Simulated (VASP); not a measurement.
## LaFeAsO: single point with PBEsol

The system is LaFeAsO.

```
As Fe La O
1.0
     6.60422    0.00000    0.00000
     0.00000    6.60422    0.00000
     0.00000    0.00000    6.60422
As Fe La O
4 4 4 4
Direct
  0.95576 0.84722 0.15933
  0.52558 0.53794 0.05955
  0.72589 0.00181 0.78319
  0.38623 0.27417 0.60516
  0.85560 0.52634 0.07338
  0.65066 0.31846 0.81716
  0.67903 0.17343 0.12971
  0.69276 0.68828 0.78352
  0.14034 0.20464 0.99695
  0.83177 0.41639 0.42098
  0.39456 0.86364 0.37361
  0.17183 0.68245 0.78258
  0.89325 0.45123 0.79838
  0.12970 0.63276 0.46191
  0.43284 0.06264 0.13479
  0.23657 0.02025 0.70008
```

* Program: VASP 6.6.1
* Task: single point
* Functional: PBEsol
* Potentials or basis: VASP PAW PBE potentials, release 64 (As, Fe, La, O)
* Cutoff: 520 eV
* k mesh: 1 × 1 × 1
* Occupations: gaussian, width 0.1 eV
* Spin: no spin polarisation

The pressure is 4.5 GPa and the largest force is 1.979 eV/Å.

Forces in eV/Å, atoms in the order of the input:
```
As  -1.630 -0.330  0.339
As  -0.714 -0.081  0.108
As  -0.408 -0.418  0.458
As   0.166  0.305  0.239
Fe  -0.264  0.437 -1.159
Fe   0.639  1.141  0.090
Fe   0.341 -0.423 -0.564
Fe   1.002 -1.100  0.131
La   0.556  0.224 -1.539
La   0.334  0.392  1.486
La  -0.318 -1.175  1.561
La   0.826  0.574 -0.032
O    0.196  0.198 -0.290
O    0.050  0.371 -0.482
O   -0.871  0.063 -0.379
O    0.095 -0.180  0.033
```

Stress tensor (GPa, compression positive):
```
-0.19  2.00 -2.98
 2.00  6.56 -3.24
-2.98 -3.24  7.08
```

Levels at points of the mesh, in eV from the Fermi level:
```
           k point  band 58  band 59  band 60  band 61  band 62  band 63
(0.00, 0.00, 0.00)    -0.21    -0.08    -0.06     0.03     0.41     0.54
```

It took 2.6 min on 1 thread of Intel Xeon 8481C (shared host), peak memory 0.35 GiB.

Caveat: the k points lie up to 0.95 Å⁻¹ apart, too coarse for converged energies, forces and pressures; the PAW data sets were made with another functional, which shifts forces and pressure a little; spin-orbit coupling is left out, which moves the levels of the heavy elements; the run has no spin polarisation. Spin polarisation is off, so any magnetic state and its effect on volume and gap are missing.
